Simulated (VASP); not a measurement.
A run of VASP 6.6.1 is set up as follows.

File INCAR:

```
PREC     = Accurate       # precision mode
ENCUT    = 600            # plane-wave cutoff, eV
EDIFF    = 1E-6           # SCF threshold, eV
ISMEAR   = 0              # smearing method
SIGMA    = 0.05           # smearing width, eV
LREAL    = F              # projectors in reciprocal space
LASPH    = T              # aspherical terms in the spheres
NELM     = 120            # most SCF steps
ALGO     = Normal         # electronic algorithm
ISIF     = 2              # what is computed and relaxed
LWAVE    = F              # write WAVECAR
LCHARG   = F              # write CHGCAR
GGA      = PE             # functional
NBANDS   = 16             # bands
GGA_COMPAT= F
```

KPOINTS

```
regular mesh
0
Gamma
  10 10 8
```

Contents of POSCAR:

```
MgSe
1.0
    0.0000000000     -2.6855515803     -2.6855515803
    0.0000000000      2.6855515803     -2.6855515803
    5.3711031606      0.0000000000      0.0000000000
Mg Se
2 2
Direct
    0.5251051778      0.4748948222      0.5000000000
   -0.0251051778      0.0251051778      0.0000000000
    0.4792173146      0.5207826854      0.0000000000
    0.0207826854     -0.0207826854      0.5000000000
```

Potentials or basis: VASP PAW PBE potentials, release 64 (Mg, Se).

Launch:

```bash
$ cat potpaw_PBE.64/Mg/POTCAR potpaw_PBE.64/Se/POTCAR > POTCAR
$ mpirun -np 1 vasp_std > vasp.out
```

Problem. What does it give for the largest force?

Solution. 0.181 eV/Å.

Problem. Estimate the pressure.

Solution. 5.1 GPa.

Problem. Predict the band gap on the k mesh.

Solution. 1.79 eV (least direct gap 1.92 eV).

Forces on the atoms (eV/Å):
```
Mg   0.000  0.093  0.000
Mg   0.000 -0.093  0.000
Se   0.000 -0.181  0.000
Se   0.000  0.181  0.000
```

Caveat: the cell stands under pressure. A k mesh can miss the band edges.

The PBE single point behind this (4 atoms in its input) took 6.3 min on one MPI rank of Intel Xeon 8259CL. The host was shared, so the time is rough.
